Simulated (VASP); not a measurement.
Crystal: YN.

```
CELL_PARAMETERS angstrom
2.98145 0.00000 0.00000
0.00000 2.98145 0.00000
0.00000 0.00000 2.98145
ATOMIC_POSITIONS crystal
Y 0.00000 0.00000 0.00000
N 0.50000 0.50000 0.50000
```

Base run:

* Program: VASP 6.6.1
* Functional: PBE
* Potentials or basis: VASP PAW PBE potentials, release 64 (Y_sv, N)
* Cutoff: 600 eV
* k mesh: 6 × 6 × 6
* Occupations: fermi-dirac, width 0.02 eV
* Spin: no spin polarisation

Its results: band gap on the k mesh zero (bands 8 and 9 overlap by 0.65 eV); pressure 1.9 GPa.

Question: The run is repeated on the same cell with these changes: functional from PBE to r2SCAN; cutoff from 600 eV to 660 eV. What comes out?

Answer: Band gap on the k mesh zero (bands 8 and 9 overlap by 0.44 eV); pressure -0.1 GPa.

Caveats: the PAW data sets were made with another functional, which shifts forces and pressure a little (at least some runs).

Wall-clock times with 2 atoms in the input: PBE single point, 9.6 s; r2SCAN single point, 51 s. They ran on one MPI rank of AMD EPYC 7R43 (Zen 3). This isn't a like-for-like benchmark. The hosts were shared with other jobs, which can slow a run.
